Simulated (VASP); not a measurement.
# H7C16O in VASP: a series of runs, part 2 of 3

VASP 6.6.1.

## 3. Single point, PBE, collinear spin

INCAR reads:

```
SYSTEM = H7C16O
PREC = Accurate
ENCUT = 520
EDIFF = 1E-6
ISMEAR = -1
SIGMA = 0.05
LREAL = Auto
LASPH = .TRUE.
NELM = 150
ALGO = Normal
ISIF = 2
LWAVE = .FALSE.
LCHARG = .FALSE.
ISPIN = 2
MAGMOM = 0 0 0 0 0 0 0 0 0 0 0 0 0 0 0 0 0 0 0 0.3 0 0 0 0
LORBIT = 11
GGA = PE
NBANDS = 60
```

KPOINTS reads:

```
regular mesh
0
G
  2 2 1
  0 0 0
```

POSCAR reads:

```
H7C16O
1.0
    5.0487420000      0.0000000000      0.0000000000
    2.5243710000      4.3723390000      0.0000000000
    0.0000000000      0.0000000000     15.7764260000
H C O
7 16 1
Direct
    0.1666721879      0.1666613682      0.0633857123
    0.6666779319      0.1666613682      0.0633857123
    0.1666715721      0.6666683439      0.0633857123
    0.6666575092      0.6666683439      0.0633857123
    0.4805942804     -0.0125562085      0.3722262571
   -0.0067352660      0.4266823776      0.3640621773
    0.2865088117      0.5552634414      0.4138643315
    0.1666721879      0.1666613682      0.1331099959
    0.6666779319      0.1666613682      0.1331099959
    0.1666715721      0.6666683439      0.1331099959
    0.6666575092      0.6666683439      0.1331099959
   -0.1666613682      0.3333227364      0.1657726535
    0.3333443758      0.3333227364      0.1657726535
   -0.1666619840      0.8333297121      0.1657726535
    0.3333437600      0.8333297121      0.1657726535
   -0.1586914070      0.3169470620      0.2606610648
    0.3463466287      0.3050998562      0.2639064133
   -0.1510819761      0.8282752092      0.2752651329
    0.3286262259      0.8262854275      0.2692751831
    0.0144714963     -0.0151177665      0.2950478137
    0.4903372435     -0.0049858897      0.2968352908
    0.0057535362      0.4869933461      0.3006511107
    0.5129321841      0.4814814222      0.2993897350
    0.4995534892      0.4523436998      0.3954507821
```

Potentials or basis: VASP PAW PBE potentials, release 64 (H, C, O).

Started as:

```bash
$ cat potpaw_PBE.64/H/POTCAR potpaw_PBE.64/C/POTCAR potpaw_PBE.64/O/POTCAR > POTCAR
$ mpirun -np 1 vasp_std > vasp.out
```

OUTCAR:

```text
SYSTEM = H7C16O
   PREC = Accurate
   ENCUT = 520
   EDIFF = 1E-6
   ISMEAR = -1
   LREAL = Auto
   LASPH = .TRUE.
   NELM = 150
   ISIF = 2
   ISPIN = 2
   LORBIT = 11
   GGA = PE

 ion  position               nearest neighbor table
   1  0.167  0.167  0.063-   8 1.10
   2  0.667  0.167  0.063-   9 1.10
   3  0.167  0.667  0.063-  10 1.10
   4  0.667  0.667  0.063-  11 1.10
   5  0.481  0.987  0.372-  21 1.19
   6  0.993  0.427  0.364-  22 1.06
   7  0.287  0.555  0.414-  24 0.98
   8  0.167  0.167  0.133-   1 1.10  15 1.55  12 1.55  13 1.55
   9  0.667  0.167  0.133-   2 1.10  12 1.55  14 1.55  13 1.55
  10  0.167  0.667  0.133-   3 1.10  14 1.55  15 1.55  13 1.55
  11  0.667  0.667  0.133-   4 1.10  15 1.55  14 1.55  12 1.55
  12  0.833  0.333  0.166-  16 1.50   9 1.55   8 1.55  11 1.55
  13  0.333  0.333  0.166-   9 1.55   8 1.55  10 1.55  17 1.55
[... 713 lines left out ...]
      3.80510      2.10520      4.72330        -2.278464     -0.429589     -0.072047
      3.66400      1.97780      6.23880         1.667595      0.180985     -1.569896
 -----------------------------------------------------------------------------------
    total drift:                                0.006530     -0.008534     -0.039457

  FREE ENERGIE OF THE ION-ELECTRON SYSTEM (eV)
  ---------------------------------------------------
  free  energy   TOTEN  =      -174.0201592971 eV

  energy  without entropy=     -174.0201492201  energy(sigma->0) =     -174.02015426

 total charge

# of ion       s       p       d       tot
------------------------------------------
    1        0.651   0.044   0.000   0.694
    2        0.651   0.044   0.000   0.694
    3        0.650   0.044   0.000   0.693
    4        0.649   0.044   0.000   0.692
    5        0.581   0.031   0.000   0.612
    6        0.678   0.057   0.000   0.735
[... 16 lines left out ...]
   23        0.812   1.599   0.000   2.411
   24        1.561   3.529   0.000   5.090
--------------------------------------------------
tot         19.299  31.561   0.000  50.860

 magnetization (x)

# of ion       s       p       d       tot
------------------------------------------
    1        0.002  -0.000   0.000   0.002
    2        0.003  -0.000   0.000   0.003
    3        0.005  -0.000   0.000   0.005
    4        0.006   0.000   0.000   0.006
    5       -0.000   0.000   0.000  -0.000
    6       -0.000   0.001   0.000   0.000
[... 16 lines left out ...]
   23        0.002   0.007   0.000   0.009
   24        0.001   0.010   0.000   0.011
--------------------------------------------------
tot          0.078   0.477   0.000   0.555
```

OSZICAR:

```text
N       E                     dE             d eps       ncg     rms          rms(c)
DAV:   1     0.503540667186E+03    0.50354E+03   -0.34210E+04   960   0.109E+03
DAV:   2    -0.121840329287E+03   -0.62538E+03   -0.59221E+03  1324   0.265E+02
[... 19 lines left out ...]
DAV:  22    -0.174020129309E+03   -0.37702E-04   -0.20144E-06   856   0.352E-03    0.761E-04
DAV:  23    -0.174020146468E+03   -0.17159E-04   -0.76959E-07   856   0.258E-03    0.437E-04
DAV:  24    -0.174020153594E+03   -0.71261E-05   -0.32966E-07   848   0.185E-03    0.277E-04
DAV:  25    -0.174020156837E+03   -0.32428E-05   -0.13667E-07   808   0.135E-03    0.181E-04
DAV:  26    -0.174020158582E+03   -0.17455E-05   -0.90356E-08   840   0.107E-03    0.111E-04
DAV:  27    -0.174020159297E+03   -0.71485E-06   -0.31372E-08   848   0.683E-04
   1 F= -.17402016E+03 E0= -.17402015E+03  d E =-.100770E-04  mag=     1.0000
```

It took 4 min on 1 thread of AMD EPYC 9R45 (Zen 5), shared host; peak memory 0.6 GiB.

Results:

| Quantity | Value |
| --- | --- |
| Free energy | -174.0202 eV |
| Largest force | 4.336 eV/Å |
| Band gap on the k mesh | 1.07 eV (least direct gap 1.21 eV) |
| Net moment | 1.00 μB per cell |
| Site moments | H +0.00, +0.01, -0.00 (each value once); C -0.00, -0.01, +0.01, +0.02, +0.00, +0.07, +0.04, +0.39 (each value once); O +0.01 μB |
| Valence electrons inside the program's atomic spheres | H 0.69, 0.61, 0.73, 0.74 (each value once); C 2.59, 2.58, 2.56, 2.50, 2.52, 2.57, 2.51, 2.41 (each value once); O 5.09 |

Forces on the atoms (eV/Å):
```
H   -0.037 -0.051 -0.198
H   -0.001 -0.056 -0.230
H   -0.006 -0.065 -0.232
H    0.018  0.009 -0.208
H    0.286  0.485 -2.046
H    0.478  0.414  1.794
H    0.081  0.129 -0.444
C    0.068 -0.078  1.160
C   -0.069 -0.173  1.215
C   -0.061  0.085  1.684
C    0.047  0.131  1.915
C   -0.295 -0.277 -1.800
C   -0.095 -0.704 -0.707
C    0.492 -0.269 -0.285
C   -0.398 -0.490 -0.627
C    0.488  1.164  3.758
C   -0.211  4.202  1.048
C   -3.306 -1.308 -1.493
C    2.138 -1.890 -1.132
C   -1.299  1.973 -1.263
C    2.095 -2.137  3.107
C    0.198 -0.847 -3.376
C   -2.278 -0.430 -0.072
O    1.668  0.181 -1.570
```

Levels at points of the mesh, in eV from the valence-band top:
Spin up:
| k point | band 36 | band 37 | band 38 | band 39 | band 40 | band 41 | band 42 | band 43 |
| --- | --- | --- | --- | --- | --- | --- | --- | --- |
| (0.00, 0.00, 0.00) | -1.47 | -0.45 | -0.30 | -0.16 | 2.92 | 3.51 | 4.66 | 5.27 |
| (0.50, 0.00, 0.00) | -2.21 | -2.04 | -1.52 | -0.03 | 4.25 | 4.28 | 4.79 | 5.44 |
| (0.50, 0.50, 0.00) | -2.24 | -1.96 | -1.61 | -0.01 | 4.24 | 4.27 | 4.68 | 5.44 |
| (0.00, 0.50, 0.00) | -2.44 | -2.15 | -1.37 | 0.00 | 4.22 | 4.30 | 4.65 | 5.31 |
Spin down:
```
           k point  band 34  band 35  band 36  band 37  band 38  band 39  band 40  band 41  band 42  band 43
(0.00, 0.00, 0.00)    -2.30    -1.48    -1.44    -0.34    -0.13     1.07     3.04     3.60     4.77     5.33
(0.50, 0.00, 0.00)    -3.00    -2.60    -2.15    -1.96    -1.50     1.56     4.31     4.33     4.84     5.50
(0.50, 0.50, 0.00)    -3.00    -2.47    -2.19    -1.92    -1.52     1.50     4.30     4.33     4.76     5.51
(0.00, 0.50, 0.00)    -2.68    -2.62    -2.38    -2.08    -1.33     1.52     4.28     4.35     4.68     5.38
```

Caveat: the k points lie up to 0.72 Å⁻¹ apart; there is no dipole correction, which matters where the two faces differ.

[end of part 2 of 3]
